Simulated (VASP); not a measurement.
# HfS2 in VASP: single point with PBE+D4

Aim: the single point of HfS2 with PBE+D4.

Everything below comes from runs of VASP 6.6.1. Logs are shortened: lines on timing, memory, paths and dates and some standing lists are left out, and cuts for length are marked.

## Step 1: The cell of the first run

The cell holds a slab with vacuum, 9 atoms: a = 6.343 Å, b = 6.343 Å, c = 21.080 Å, α = 90.00°, β = 90.00°, γ = 120.00°.

## Step 2: Single point, PBE+D4

Input file INCAR:

```
  PREC = Accurate
  ENCUT = 400
  EDIFF = 1E-6
  ISMEAR = 0
  SIGMA = 0.04
  LREAL = F
  LASPH = T
  NELM = 120
  ALGO = Normal
  ISIF = 2
  LWAVE = F
  LCHARG = F
  LDIPOL = T
  IDIPOL = 3
  DIPOL = 0.5 0.5 0.419
  GGA = PE
  IVDW = 13
  NBANDS = 43
  GGA_COMPAT = F
  NELMDL = -8
```

Input file KPOINTS:

```
regular mesh
0
Gamma
  6 6 1
```

Input file POSCAR:

```
HfS2
1.0
    0.0000000000      6.3428108485      0.0000000000
   -5.4930353262     -3.1714054242      0.0000000000
    0.0000000000      0.0000000000     21.0800000000
S Hf
6 3
Direct
    0.6666666667      0.6666666667      0.3515146222
    0.3333335051      0.9999996141      0.3514540982
    1.0000001743      0.3333330456      0.3512722501
    0.3329061690      0.3331042382      0.4874625745
    1.0002287300      0.6664677915      0.4874626545
    0.6668654644      1.0004274654      0.4874627690
    0.3330024376      0.6664650278      0.4193945477
    0.0001295425      0.0003308198      0.4193944636
    0.6668683828      0.3332035787      0.4193942645
```

Potentials or basis: VASP PAW PBE potentials, release 64 (S, Hf_pv).

Started as:

```console
$ cat potpaw_PBE.64/S/POTCAR potpaw_PBE.64/Hf_pv/POTCAR > POTCAR
$ mpirun -np 1 vasp_std > vasp.out
```

OUTCAR:

```text
PREC = Accurate
   ENCUT = 400
   EDIFF = 1E-6
   ISMEAR = 0
   LREAL = F
   LASPH = T
   NELM = 120
   ISIF = 2
   GGA = PE
   IVDW = 13
   NELMDL = -8

 ion  position               nearest neighbor table
   1  0.667  0.667  0.352-   9 2.55   8 2.55   7 2.55
   2  0.333  1.000  0.351-   9 2.55   7 2.55   8 2.55
   3  0.000  0.333  0.351-   9 2.55   8 2.55   7 2.55
   4  0.333  0.333  0.487-   8 2.55   7 2.56   9 2.56
   5  0.000  0.666  0.487-   7 2.55   9 2.56   8 2.56
   6  0.667  0.000  0.487-   9 2.55   8 2.56   7 2.56
   7  0.333  0.666  0.419-   5 2.55   2 2.55   1 2.55   3 2.55   4 2.56   6 2.56   9 3.66   8 3.66
                             9 3.66   8 3.66   8 3.66   9 3.66
   8  0.000  0.000  0.419-   4 2.55   2 2.55   1 2.55   3 2.55   6 2.56   5 2.56   9 3.66   7 3.66
                             7 3.66   9 3.66   7 3.66   9 3.66
   9  0.667  0.333  0.419-   6 2.55   2 2.55   1 2.55   3 2.55   5 2.56   4 2.56   8 3.66   7 3.66
                             7 3.66   8 3.66   8 3.66   7 3.66

  LATTYP: Found a hexagonal cell.
 ALAT       =     6.3428108485
 C/A-ratio  =     3.3234476801

  Lattice vectors:

 A1 = (   0.0000000000,   6.3428108485,   0.0000000000)
 A2 = (  -5.4930353262,  -3.1714054242,   0.0000000000)
 A3 = (   0.0000000000,   0.0000000000,  21.0800000000)

Analysis of symmetry for initial positions (statically):
=====================================================================
 Subroutine PRICEL returns:
 Original cell was already a primitive cell.

 Routine SETGRP: Setting up the symmetry group for a
 hexagonal supercell.

 Subroutine GETGRP returns: Found  3 space group operations
 (whereof  1 operations were pure point group operations)
 out of a pool of 24 trial point group operations.

The static configuration has the point symmetry C_1 .
 The point group associated with its full space group is C_3 .

Analysis of symmetry for dynamics (positions and initial velocities):
=====================================================================
 Subroutine PRICEL returns:
 Original cell was already a primitive cell.

 Routine SETGRP: Setting up the symmetry group for a
 hexagonal supercell.

 Subroutine GETGRP returns: Found  3 space group operations
 (whereof  1 operations were pure point group operations)
 out of a pool of 24 trial point group operations.

The dynamic configuration has the point symmetry C_1 .
 The point group associated with its full space group is C_3 .

 Subroutine INISYM returns: Found  3 space group operations
 (whereof  1 operations are pure point group operations),
 and found     1 'primitive' translations

----------------------------------------------------------------------------------------

                                     Primitive cell

  volume of cell :     734.4543

  direct lattice vectors                    reciprocal lattice vectors
     0.000000000  6.342810849  0.000000000    -0.091024355  0.157658808  0.000000000
    -5.493035326 -3.171405424  0.000000000    -0.182048711  0.000000000  0.000000000
     0.000000000  0.000000000 21.080000000     0.000000000  0.000000000  0.047438330

  length of vectors
     6.342810849  6.342810848 21.080000000     0.182048711  0.182048711  0.047438330

  position of ions in fractional coordinates (direct lattice)
     0.666666667  0.666666667  0.351514622
     0.333333505  0.999999614  0.351454098
     0.000000174  0.333333046  0.351272250
     0.332906169  0.333104238  0.487462575
     0.000228730  0.666467791  0.487462654
     0.666865464  0.000427465  0.487462769
     0.333002438  0.666465028  0.419394548
     0.000129542  0.000330820  0.419394464
     0.666868383  0.333203579  0.419394264

  ion indices of the primitive-cell ions
   primitive index   ion index
                 1           1
                 2           2
                 3           3
                 4           4
                 5           5
                 6           6
                 7           7
                 8           8
                 9           9

----------------------------------------------------------------------------------------

 KPOINTS: regular mesh

Automatic generation of k-mesh.
 Grid dimensions read from file:
 generate k-points for:    6    6    1

 Generating k-lattice:

  Cartesian coordinates                     Fractional coordinates (reciprocal lattice)
    -0.015170726  0.026276468  0.000000000     0.166666667  0.000000000  0.000000000
    -0.030341452  0.000000000  0.000000000     0.000000000  0.166666667  0.000000000
     0.000000000  0.000000000  0.047438330     0.000000000  0.000000000  1.000000000

  Length of vectors
     0.030341452  0.030341452  0.047438330

  Shift w.r.t. Gamma in fractional coordinates (k-lattice)
     0.000000000  0.000000000  0.000000000

 Subroutine IBZKPT returns following result:
 ===========================================

 Found      8 irreducible k-points:

 Following reciprocal coordinates:
            Coordinates               Weight
  0.000000  0.000000  0.000000      1.000000
  0.166667  0.000000  0.000000      6.000000
  0.333333 -0.000000  0.000000      6.000000
  0.500000 -0.000000  0.000000      3.000000
  0.166667  0.166667  0.000000      6.000000
  0.333333  0.166667  0.000000      6.000000
 -0.333333  0.500000  0.000000      6.000000
  0.333333  0.333333  0.000000      2.000000
   k-points           NKPTS =      8   k-points in BZ     NKDIM =      8   number of bands    NBANDS=     43
   number of dos      NEDOS =    301   number of ions     NIONS =      9
   total plane-waves  NPLWV = 246960
   dimension x,y,z NGX =    42 NGY =   42 NGZ =  140
   dimension x,y,z NGXF=    84 NGYF=   84 NGZF=  280
   ions per type =               6   3
   NGX,Y,Z   is equivalent  to a cutoff of  11.01, 11.01, 11.04 a.u.
   NGXF,Y,Z  is equivalent  to a cutoff of  22.02, 22.02, 22.08 a.u.
 SYSTEM =  unknown system
   PREC   = accura    normal or accurate (medium, high low for compatibility)
   ISTART =      0    job   : 0-new  1-cont  2-samecut
   ICHARG =      2    charge: 1-file 2-atom 10-const
   ISPIN  =      1    spin polarized calculation?
   LNONCOLLINEAR =      F non collinear calculations
   LSORBIT =      F    spin-orbit coupling
   LASPH  =      T    aspherical Exc in radial PAW
   ENCUT  =  400.0 eV  29.40 Ry    5.42 a.u.  10.34 10.34 34.38*2*pi/ulx,y,z
   NELM   =    120;   NELMIN=  2; NELMDL= -8     # of ELM steps
   EDIFF  = 0.1E-05   stopping-criterion for ELM
   LREAL  =      F    real-space projection
   EDIFFG = 0.1E-04   stopping-criterion for IOM
   NSW    =      0    number of steps for IOM
   IBRION =     -1    ionic relax: 0-MD 1-quasi-New 2-CG
   NFREE  =      0    steps in history (QN), initial steepest desc. (CG)
   ISIF   =      2    stress and relaxation
   ISYM   =      2    0-nonsym 1-usesym 2-fastsym
   POTIM  = 0.5000    time-step for ionic-motion
   TEBEG  =    0.0;   TEEND  =   0.0 temperature during run
   PSTRESS=    0.0 pullay stress
   NELECT =      66.0000    total number of electrons
   NUPDOWN=      -1.0000    fix difference up-down
   EMIN   =  10.00;   EMAX   =-10.00  energy-range for DOS
   EFERMI =   0.00;   METHOD = LEGACY
   ISMEAR =     0;   SIGMA  =   0.04  broadening in eV -4-tet -1-fermi 0-gaus
   EFERMI_NEDOS =   21; number of points for ismear=-14 and -15
   IALGO  =     38    algorithm
   IMIX   =      4    mixing-type and parameters
     AMIX     =   0.40;   BMIX     =  1.00
     AMIX_MAG =   1.60;   BMIX_MAG =  1.00
  volume/ion in A,a.u.               =      81.61       550.70
  Fermi-wavevector in a.u.,A,eV,Ry     =   0.733277  1.385692  7.315781  0.537695
  Thomas-Fermi vector in A             =   1.825946
   LORBIT       =      0    0 simple, 1 ext, 2 COOP (PROOUT), +10 PAW based schemes
   GGA     = PE    functional components
   LHFCALC =     F    Hartree Fock is set to
   AEXX    =    0.0000 exact exchange contribution
   IVDW    =    13    specifies the selected vdW correction
   LEPSILON=     F    determine dielectric tensor
   LRPA    =     F    only Hartree local field effects (RPA)
 non-spin polarized calculation
 Gauss-broadening in eV      SIGMA  =   0.04
  energy-cutoff  :      400.00
  volume of cell :      734.45
 maximum number of plane-waves:     13366
 NGX is ok and might be reduce to    42
   NGX = 21   NGY = 21   NGZ = 69

 dipolmoment           0.000000      0.000000     -0.000001 electrons x Angstroem

 number of electron      66.0000005 magnetization

 dipolmoment           0.000000      0.000000      0.001158 electrons x Angstroem

 Free energy of the ion-electron system (eV)
  ---------------------------------------------------
  ext. energy  EPLUGINS =         0.00000000
  ---------------------------------------------------
  free energy    TOTEN  =       -68.76346442 eV

  energy without entropy =      -68.76346442  energy(sigma->0) =      -68.76346442

 E-fermi :  -3.6071     XC(G=0):  -3.1062

 val. band max:       -3.8174730753   @ k =   0.0000   0.0000   0.0000
 cond. band min:      -2.4415179850   @ k =   0.5000  -0.0000   0.0000
 fundamental gap:      1.3759550902
 Fermi energy:        -3.6071306460

 k-point     1 :       0.0000    0.0000    0.0000
  band No.  band energies     occupation
      1     -34.4903      2.00000
      2     -34.4897      2.00000
      3     -34.4897      2.00000
      4     -34.4892      2.00000
      5     -34.4795      2.00000
      6     -34.4416      2.00000
[... 35 lines left out ...]
     42      -0.1438      0.00000
     43       1.5438      0.00000
[... 281 lines left out ...]
      3     -34.5004      2.00000
      4     -34.4539      2.00000
      5     -34.4538      2.00000
      6     -34.4537      2.00000
[... 35 lines left out ...]
     42       0.1735      0.00000
     43       1.9040      0.00000

------------------------ aborting loop because EDIFF is reached ----------------------------------------

 vacuum level on the upper side and lower side of the slab       (xc-potential included)        -0.104        -0.111

  DFT-D4 for vdW energy calculation

  Edisp (eV):   -1.73126

  FORCE on cell =-STRESS in cart. coord.  units (eV):
  Direction    XX          YY          ZZ          XY          YZ          ZX
  --------------------------------------------------------------------------------------
  -------------------------------------------------------------------------------------
  Total      -2.87799    -2.87799    -0.60537     0.00000     0.00000     0.00000
  in kB      -6.27820    -6.27820    -1.32058     0.00000     0.00000     0.00000
  external pressure =       -4.63 kB  Pullay stress =        0.00 kB

 VOLUME and BASIS-vectors are now :
 -----------------------------------------------------------------------------
  energy-cutoff  :      400.00
  volume of cell :      734.45
      direct lattice vectors                 reciprocal lattice vectors
     0.000000000  6.342810849  0.000000000    -0.091024355  0.157658808  0.000000000
    -5.493035326 -3.171405424  0.000000000    -0.182048711  0.000000000  0.000000000
     0.000000000  0.000000000 21.080000000     0.000000000  0.000000000  0.047438330

 POSITION                                       TOTAL-FORCE (eV/Angst)
 -----------------------------------------------------------------------------------
     -3.66202      2.11427      7.40993        -0.000000      0.000000      0.046876
     -5.49303     -1.05713      7.40865         0.000000      0.000000      0.046880
     -1.83101     -1.05713      7.40482         0.000000      0.000000      0.064663
     -1.82975      1.05515     10.27571        -0.010172      0.015800     -0.068392
     -3.66093     -2.11219     10.27571        -0.008597     -0.016709     -0.068392
     -0.00235      4.22845     10.27572         0.018769      0.000909     -0.068392
     -3.66092     -0.00146      8.84084        -0.010520      0.017584      0.015586
     -0.00182     -0.00023      8.84084         0.020488      0.000319      0.015586
     -1.83030      3.17310      8.84083        -0.009968     -0.017903      0.015586
 -----------------------------------------------------------------------------------
    total drift:                               -0.001685     -0.003177     -0.000116

  FREE ENERGIE OF THE ION-ELECTRON SYSTEM (eV)
  ---------------------------------------------------
  free  energy   TOTEN  =       -70.4947245714 eV

  energy  without entropy=      -70.4947245714  energy(sigma->0) =      -70.49472457

 vacuum level on the upper side and lower side of the slab         2.536         2.528
```

It took 5 min on 1 thread of Intel Xeon Platinum 8488C (Sapphire Rapids), shared host; peak memory 0.57 GiB.

Results:

```
Free energy                : -70.4947 eV
Largest force              : 0.071 eV/Å
Band gap on the k mesh     : 1.38 eV
Dispersion energy per atom : -0.192 eV
```

Forces on the atoms (eV/Å):
```
S    0.000  0.000  0.047
S    0.000  0.000  0.047
S    0.000  0.000  0.065
S   -0.010  0.016 -0.068
S   -0.009 -0.017 -0.068
S    0.019  0.001 -0.068
Hf  -0.011  0.018  0.016
Hf   0.020  0.000  0.016
Hf  -0.010 -0.018  0.016
```

Caveat: spin-orbit coupling is left out, which moves the levels of the heavy elements.
